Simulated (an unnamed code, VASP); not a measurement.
# One calculation of GeS, two programs

INCAR

```
PREC = Accurate
ENCUT = 500
EDIFF = 1E-7
ISMEAR = 0
SIGMA = 0.02
LREAL = F
LASPH = T
NELM = 120
ALGO = Normal
ISIF = 3
LWAVE = F
LCHARG = F
GGA = PE
IBRION = 2
NSW = 100
EDIFFG = -0.005
GGA_COMPAT = F
NELMIN = 4
```

KPOINTS

```
Automatic mesh
0
Gamma
  4 8 6
```

POSCAR

```
GeS
1.0
   10.4400000000      0.0000000000      0.0000000000
    0.0000000000      3.6500000000      0.0000000000
    0.0000000000      0.0000000000      4.3000000000
Ge S
4 4
Direct
    0.1210000000      0.2500000000      0.1060000000
    0.8790000000      0.7500000000      0.8940000000
    0.3790000000      0.7500000000      0.6060000000
    0.6210000000      0.2500000000      0.3940000000
    0.8520000000      0.2500000000      0.5030000000
    0.1480000000      0.7500000000      0.4970000000
    0.6480000000      0.7500000000      0.0030000000
    0.3520000000      0.2500000000      0.9970000000
```

Input for the unnamed code:

```yaml
crystal:
  lattice:
    - [10.44, 0.0, 0.0]
    - [0.0, 3.65, 0.0]
    - [0.0, 0.0, 4.3]
  atoms:
    - { symbol: Ge, position: [0.121, 0.25, 0.106] }
    - { symbol: Ge, position: [0.879, 0.75, 0.894] }
    - { symbol: Ge, position: [0.379, 0.75, 0.606] }
    - { symbol: Ge, position: [0.621, 0.25, 0.394] }
    - { symbol: S, position: [0.852, 0.25, 0.503] }
    - { symbol: S, position: [0.148, 0.75, 0.497] }
    - { symbol: S, position: [0.648, 0.75, 0.003] }
    - { symbol: S, position: [0.352, 0.25, 0.997] }
basis:
  ecutwfc: 420
kpoints:
  mp_grid: { grid: [4, 8, 6] }
hamiltonian:
  xc: pbe
scf:
  occupations: { method: gaussian, width: 0.02 }
output:
  forces: true
  stress: true
  eigenvalues: true
relax:
  adjacent_minimum: "off"
  f_tol: 0.005
  max_steps: 80
  cell: { stress_tol: 0.05 }
```

Alike in both runs: task relaxation of cell and atoms; functional PBE; k mesh 4 × 8 × 6; occupations gaussian, width 0.02 eV; no spin polarisation.

```csv
,VASP,unnamed code
version,VASP 6.6.1,unnamed code
potentials or method,"VASP PAW PBE potentials, release 64 (Ge_d, S)","scalar-relativistic, plane waves, PAW"
plane-wave cutoff (eV),500,420
valence electrons in the cell,80,80
```

|  | VASP | unnamed code | unnamed code less VASP |
| --- | --- | --- | --- |
| gap on the k mesh at the Fermi level, each at its own relaxed structure (eV) | 1.22 | 1.24 | +0.016 |
| relaxed volume (Å³/atom) | 21.82 | 22.00 | +0.178 |
| relaxed length of the cell vector where the two differ most in proportion (Å) | 10.733 | 10.781 | +0.0475 |

Time and hardware:

|  | unnamed code | VASP |
| --- | --- | --- |
| wall time | 166 s | not given |
| run on | 2 threads | 1 core |
| processor | Intel Xeon at 2.7 GHz | Intel Xeon 6975P-C (Granite Rapids) |
| launch command | `dft run input.yaml --threads 2 --pin off --max-ram 5120MiB --backend cpu --events-out ev --progress --plain --runs-dir out` | `mpirun -np 1 vasp_std > vasp.out` |

Each time is that of a single run on a host shared with other jobs, which can slow it. The unnamed code's time covers its whole relaxation, of 9 steps. The unnamed code was a development build. These times show the scale of the cost.
